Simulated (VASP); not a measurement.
# Bi (Im-3m) in VASP: a series of runs

The runs below take Bi through single point, with PBEsol.

Everything below comes from runs of VASP 6.6.1. Logs are shortened: lines on timing, memory, paths and dates and some standing lists are left out, and cuts for length are marked.

## 1. The cell of the first run

Symmetry: Im-3m, No. 229, cubic system. Conventional cell: a = 3.963 Å, b = 3.963 Å, c = 3.963 Å, α = 90.00°, β = 90.00°, γ = 90.00°. Bi (site symmetry m-3m) has 14 Bi at 3.43 to 3.96 Å within 4.5 Å.

This isn't the form of Bi at room conditions, which is rhombohedral.

## 2. Single point, PBEsol

INCAR

```
  ALGO = Normal
  EDIFF = 1E-6
  ENCUT = 500
  GGA = PS
  GGA_COMPAT = F
  ISIF = 2
  ISMEAR = 0
  LASPH = T
  LCHARG = T
  LELF = T
  LREAL = F
  LVHAR = T
  LWAVE = F
  NBANDS = 14
  NELM = 120
  PREC = Accurate
  SIGMA = 0.1
```

KPOINTS

```
k-points
0
Gamma
  8 8 8
```

POSCAR

```
Bi
1.0
   -1.9814305318      1.9814305318      1.9814305318
    1.9814305318     -1.9814305318      1.9814305318
    1.9814305318      1.9814305318     -1.9814305318
Bi
1
Direct
    0.0000000000      0.0000000000      0.0000000000
```

Potentials or basis: VASP PAW PBE potentials, release 64 (Bi_d).

Started as:

```console
$ cat potpaw_PBE.64/Bi_d/POTCAR > POTCAR
$ mpirun -np 1 vasp_std > vasp.out
```

OUTCAR:

```text
EDIFF = 1E-6
   ENCUT = 500
   GGA = PS
   ISIF = 2
   ISMEAR = 0
   LASPH = T
   LREAL = F
   NELM = 120
   PREC = Accurate

 ion  position               nearest neighbor table
   1  0.000  0.000  0.000-

  LATTYP: Found a body centered cubic cell.
 ALAT       =     3.9628610636

  Lattice vectors:

 A1 = (  -1.9814305318,   1.9814305318,   1.9814305318)
 A2 = (   1.9814305318,  -1.9814305318,   1.9814305318)
 A3 = (   1.9814305318,   1.9814305318,  -1.9814305318)

Analysis of symmetry for initial positions (statically):
=====================================================================
 Subroutine PRICEL returns:
 Original cell was already a primitive cell.

 Routine SETGRP: Setting up the symmetry group for a
 body centered cubic supercell.

 Subroutine GETGRP returns: Found 48 space group operations
 (whereof 48 operations were pure point group operations)
 out of a pool of 48 trial point group operations.

The static configuration has the point symmetry O_h .

Analysis of symmetry for dynamics (positions and initial velocities):
=====================================================================
 Subroutine PRICEL returns:
 Original cell was already a primitive cell.

 Routine SETGRP: Setting up the symmetry group for a
 body centered cubic supercell.

 Subroutine GETGRP returns: Found 48 space group operations
 (whereof 48 operations were pure point group operations)
 out of a pool of 48 trial point group operations.

The dynamic configuration has the point symmetry O_h .

 Subroutine INISYM returns: Found 48 space group operations
 (whereof 48 operations are pure point group operations),
 and found     1 'primitive' translations

----------------------------------------------------------------------------------------

                                     Primitive cell

  volume of cell :      31.1169

  direct lattice vectors                    reciprocal lattice vectors
    -1.981430532  1.981430532  1.981430532     0.000000000  0.252342937  0.252342937
     1.981430532 -1.981430532  1.981430532     0.252342937  0.000000000  0.252342937
     1.981430532  1.981430532 -1.981430532     0.252342937  0.252342937  0.000000000

  length of vectors
     3.431938353  3.431938353  3.431938353     0.356866804  0.356866804  0.356866804

  position of ions in fractional coordinates (direct lattice)
     0.000000000  0.000000000  0.000000000

  ion indices of the primitive-cell ions
   primitive index   ion index
                 1           1

----------------------------------------------------------------------------------------

 KPOINTS: k-points

Automatic generation of k-mesh.
 Grid dimensions read from file:
 generate k-points for:    8    8    8

 Generating k-lattice:

  Cartesian coordinates                     Fractional coordinates (reciprocal lattice)
     0.000000000  0.031542867  0.031542867     0.125000000  0.000000000  0.000000000
     0.031542867  0.000000000  0.031542867     0.000000000  0.125000000  0.000000000
     0.031542867  0.031542867  0.000000000     0.000000000  0.000000000  0.125000000

  Length of vectors
     0.044608350  0.044608350  0.044608350

  Shift w.r.t. Gamma in fractional coordinates (k-lattice)
     0.000000000  0.000000000  0.000000000

 Subroutine IBZKPT returns following result:
 ===========================================

 Found     29 irreducible k-points:

 Following reciprocal coordinates:
            Coordinates               Weight
  0.000000  0.000000  0.000000      1.000000
  0.125000  0.000000  0.000000     12.000000
  0.250000  0.000000  0.000000     12.000000
  0.375000  0.000000  0.000000     12.000000
  0.500000  0.000000  0.000000      6.000000
  0.125000  0.125000  0.000000     24.000000
[... 16 lines left out ...]
 -0.250000  0.250000  0.250000      6.000000
 -0.375000  0.375000  0.250000     24.000000
 [... further k-points ...]
   k-points           NKPTS =     29   k-points in BZ     NKDIM =     29   number of bands    NBANDS=     14
   number of dos      NEDOS =    301   number of ions     NIONS =      1
   total plane-waves  NPLWV =  21952
   dimension x,y,z NGX =    28 NGY =   28 NGZ =   28
   dimension x,y,z NGXF=    56 NGYF=   56 NGZF=   56
   ions per type =               1
   NGX,Y,Z   is equivalent  to a cutoff of  13.56, 13.56, 13.56 a.u.
   NGXF,Y,Z  is equivalent  to a cutoff of  27.13, 27.13, 27.13 a.u.
 SYSTEM =  unknown system
   PREC   = accura    normal or accurate (medium, high low for compatibility)
   ISTART =      0    job   : 0-new  1-cont  2-samecut
   ICHARG =      2    charge: 1-file 2-atom 10-const
   ISPIN  =      1    spin polarized calculation?
   LNONCOLLINEAR =      F non collinear calculations
   LSORBIT =      F    spin-orbit coupling
   LASPH  =      T    aspherical Exc in radial PAW
   ENCUT  =  500.0 eV  36.75 Ry    6.06 a.u.   6.26  6.26  6.26*2*pi/ulx,y,z
   NELM   =    120;   NELMIN=  2; NELMDL= -5     # of ELM steps
   EDIFF  = 0.1E-05   stopping-criterion for ELM
   LREAL  =      F    real-space projection
   EDIFFG = 0.1E-04   stopping-criterion for IOM
   NSW    =      0    number of steps for IOM
   IBRION =     -1    ionic relax: 0-MD 1-quasi-New 2-CG
   NFREE  =      0    steps in history (QN), initial steepest desc. (CG)
   ISIF   =      2    stress and relaxation
   ISYM   =      2    0-nonsym 1-usesym 2-fastsym
   POTIM  = 0.5000    time-step for ionic-motion
   TEBEG  =    0.0;   TEEND  =   0.0 temperature during run
   PSTRESS=    0.0 pullay stress
   NELECT =      15.0000    total number of electrons
   NUPDOWN=      -1.0000    fix difference up-down
   EMIN   =  10.00;   EMAX   =-10.00  energy-range for DOS
   EFERMI =   0.00;   METHOD = LEGACY
   ISMEAR =     0;   SIGMA  =   0.10  broadening in eV -4-tet -1-fermi 0-gaus
   EFERMI_NEDOS =   21; number of points for ismear=-14 and -15
   IALGO  =     38    algorithm
   IMIX   =      4    mixing-type and parameters
     AMIX     =   0.40;   BMIX     =  1.00
     AMIX_MAG =   1.60;   BMIX_MAG =  1.00
  volume/ion in A,a.u.               =      31.12       209.99
  Fermi-wavevector in a.u.,A,eV,Ry     =   1.283630  2.425708 22.418388  1.647705
  Thomas-Fermi vector in A             =   2.415871
   LORBIT       =      0    0 simple, 1 ext, 2 COOP (PROOUT), +10 PAW based schemes
   GGA     = PS    functional components
   LHFCALC =     F    Hartree Fock is set to
   AEXX    =    0.0000 exact exchange contribution
   IVDW    =     0    specifies the selected vdW correction
   LEPSILON=     F    determine dielectric tensor
   LRPA    =     F    only Hartree local field effects (RPA)
 non-spin polarized calculation
 Gauss-broadening in eV      SIGMA  =   0.10
  energy-cutoff  :      500.00
  volume of cell :       31.12
 maximum number of plane-waves:       802
 NGX is ok and might be reduce to    28

 number of electron      14.9999994 magnetization

 Free energy of the ion-electron system (eV)
  ---------------------------------------------------
  ext. energy  EPLUGINS =         0.00000000
  ---------------------------------------------------
  free energy    TOTEN  =        -4.18608020 eV

  energy without entropy =       -4.18176752  energy(sigma->0) =       -4.18392386

 E-fermi :   7.7839     XC(G=0): -10.4408

 val. band max:        7.7778286217   @ k =  -0.2500   0.3750   0.1250
 cond. band min:       8.0609988670   @ k =   0.3750   0.1250   0.0000
 fundamental gap:      0.2831702453
 Fermi energy:         7.7839388886

 k-point     1 :       0.0000    0.0000    0.0000
  band No.  band energies     occupation
      1     -15.2118      2.00000
      2     -15.2118      2.00000
      3     -15.2118      2.00000
      4     -15.0821      2.00000
      5     -15.0821      2.00000
      6      -5.7888      2.00000
      7      12.8599      0.00000
      8      12.8599      0.00000
      9      12.8599      0.00000
     10      16.8442      0.00000
     11      18.2220      0.00000
     12      18.2220      0.00000
     13      18.2220      0.00000
     14      19.4378      0.00000

 k-point     2 :       0.1250    0.0000    0.0000
  band No.  band energies     occupation
      1     -15.2177      2.00000
      2     -15.2020      2.00000
      3     -15.1813      2.00000
      4     -15.0887      2.00000
      5     -15.0833      2.00000
      6      -5.5049      2.00000
      7      10.4634      0.00000
      8      12.0780      0.00000
      9      12.6054      0.00000
     10      16.3322      0.00000
     11      17.1726      0.00000
     12      17.9435      0.00000
     13      18.6334      0.00000
     14      20.5427      0.00000

 k-point     3 :       0.2500    0.0000    0.0000
  band No.  band energies     occupation
      1     -15.2318      2.00000
      2     -15.1851      2.00000
      3     -15.1066      2.00000
      4     -15.0991      2.00000
      5     -15.0860      2.00000
      6      -4.6822      2.00000
      7       6.9693      2.00000
      8      10.7136      0.00000
      9      11.9876      0.00000
     10      14.8175      0.00000
     11      16.1379      0.00000
     12      18.2790      0.00000
     13      19.8427      0.00000
     14      23.0018      0.00000

 k-point     4 :       0.3750    0.0000    0.0000
  band No.  band energies     occupation
      1     -15.2460      2.00000
      2     -15.1840      2.00000
      3     -15.0952      2.00000
      4     -15.0886      2.00000
      5     -15.0306      2.00000
      6      -3.4950      2.00000
      7       4.0226      2.00000
      8       9.6875      0.00000
      9      11.4137      0.00000
     10      13.9699      0.00000
     11      15.5172      0.00000
     12      19.3472      0.00000
     13      20.7624      0.00000
     14      25.2909      0.00000

 k-point     5 :       0.5000    0.0000    0.0000
  band No.  band energies     occupation
      1     -15.2518      2.00000
      2     -15.1883      2.00000
      3     -15.0896      2.00000
      4     -15.0892      2.00000
      5     -14.9987      2.00000
      6      -2.7401      2.00000
      7       2.6637      2.00000
      8       9.3183      0.00000
      9      11.1921      0.00000
     10      13.6987      0.00000
     11      15.3118      0.00000
[... 276 lines left out ...]
 k-point    22 :       0.2500    0.2500    0.2500
  band No.  band energies     occupation
      1     -15.1419      2.00000
      2     -15.1419      2.00000
      3     -15.1419      2.00000
      4     -15.0889      2.00000
      5     -15.0889      2.00000
      6      -2.2056      2.00000
      7       5.4046      2.00000
      8       5.4046      2.00000
      9       5.4046      2.00000
     10      22.7106      0.00000
     11      22.7106      0.00000
     12      22.7106      0.00000
     13      24.4577      0.00000
     14      24.4648      0.00000

 k-point    23 :      -0.2500    0.2500    0.2500
  band No.  band energies     occupation
      1     -15.1513      2.00000
      2     -15.1285      2.00000
      3     -15.1285      2.00000
      4     -15.1148      2.00000
      5     -15.1123      2.00000
      6      -3.6347      2.00000
      7       6.8339      2.00000
      8       8.5760      0.00000
      9       8.5760      0.00000
     10      13.1768      0.00000
     11      19.6210      0.00000
     12      19.6210      0.00000
     13      19.9922      0.00000
     14      20.5990      0.00000

 k-point    24 :      -0.3750    0.3750    0.2500
  band No.  band energies     occupation
      1     -15.1752      2.00000
      2     -15.1424      2.00000
      3     -15.1326      2.00000
      4     -15.0909      2.00000
      5     -15.0417      2.00000
      6      -2.5488      2.00000
      7       4.9915      2.00000
      8       7.5990      1.99109
      9       8.1672      0.00000
     10      13.0722      0.00000
     11      17.1076      0.00000
     12      19.3287      0.00000
     13      19.3667      0.00000
     14      23.1237      0.00000

 [... further k-points ...]
[... 5 lines left out ...]
  --------------------------------------------------------------------------------------
  -------------------------------------------------------------------------------------
  Total       -0.4442878     -0.4442878     -0.4442878      0.0000000      0.0000000      0.0000000
  in kB      -22.8759108    -22.8759108    -22.8759108      0.0000000      0.0000000      0.0000000
  external PRESSURE =     -22.8759108 kB  Pullay stress =       0.0000000 kB

 VOLUME and BASIS-vectors are now :
 -----------------------------------------------------------------------------
  energy-cutoff  :      500.00
  volume of cell :       31.12
      direct lattice vectors                 reciprocal lattice vectors
    -1.981430532  1.981430532  1.981430532     0.000000000  0.252342937  0.252342937
     1.981430532 -1.981430532  1.981430532     0.252342937  0.000000000  0.252342937
     1.981430532  1.981430532 -1.981430532     0.252342937  0.252342937  0.000000000

 POSITION                                       TOTAL-FORCE (eV/Angst)
 -----------------------------------------------------------------------------------
      0.00000      0.00000      0.00000        -0.000000      0.000000      0.000000
 -----------------------------------------------------------------------------------
    total drift:                               -0.000000     -0.000000     -0.000000

  FREE ENERGIE OF THE ION-ELECTRON SYSTEM (eV)
  ---------------------------------------------------
  free  energy   TOTEN  =        -4.1860802021 eV

  energy  without entropy=       -4.1817675208  energy(sigma->0) =       -4.18392386
```

Run time: 17 s. Hardware: 1 thread of Intel Xeon (Emerald Rapids), shared host; peak memory 0.15 GiB.

What came out:

```yaml
Free_energy: -4.1861 eV
Pressure: -2.3 GPa
Band_gap_on_the_k_mesh: zero (an odd number of electrons rules out a gap without spin polarisation)
```

Caveat: the PAW data sets were made with another functional, which shifts forces and pressure a little; spin-orbit coupling is left out, which moves the levels of the heavy elements.

## 3. Single point, PBEsol

INCAR

```
SYSTEM = Bi
PREC = Accurate ; ENCUT = 500
EDIFF = 1E-6 ; ISMEAR = 0
SIGMA = 0.1 ; LREAL = .FALSE.
LASPH = .TRUE. ; NELM = 120
ALGO = Normal ; ISIF = 2
LWAVE = .FALSE. ; LCHARG = .TRUE.
GGA = PS ; LELF = .TRUE.
LVHAR = .TRUE. ; NBANDS = 14
GGA_COMPAT = .FALSE.
```

KPOINTS

```
Automatic mesh
0
G
  20 20 20
  0 0 0
```

POSCAR is that of step 2.

Potentials or basis: VASP PAW PBE potentials, release 64 (Bi_d).

Started as:

```console
$ cat potpaw_PBE.64/Bi_d/POTCAR > POTCAR
$ mpirun -np 1 vasp_std > vasp.out
```

It took 86 s on 1 thread of Intel Xeon 8481C, shared host; peak memory 0.22 GiB.

The run converged. Its results:

- Free energy: -4.2164 eV
- Pressure: -2.0 GPa
- Band gap on the k mesh: zero (an odd number of electrons rules out a gap without spin polarisation)

Levels at points of the mesh, in eV from the Fermi level:
| k point | band 3 | band 4 | band 5 | band 6 | band 7 | band 8 | band 9 | band 10 | band 11 | band 12 |
| --- | --- | --- | --- | --- | --- | --- | --- | --- | --- | --- |
| (0.00, 0.00, 0.00) | -22.91 | -22.78 | -22.78 | -13.49 | 5.16 | 5.16 | 5.16 | 9.14 | 10.52 | 10.52 |
| (0.50, 0.00, 0.00) | -22.79 | -22.79 | -22.70 | -10.44 | -5.04 | 1.62 | 3.49 | 5.99 | 7.61 | 12.43 |
| (0.50, 0.50, 0.50) | -22.71 | -22.71 | -22.71 | -8.34 | -1.77 | -1.77 | -1.77 | 3.56 | 3.56 | 15.42 |

Caveat: the PAW data sets were made with another functional, which shifts forces and pressure a little; spin-orbit coupling is left out, which moves the levels of the heavy elements.

The gap in the log of VASP goes by the Fermi energy; the results here count the filled bands.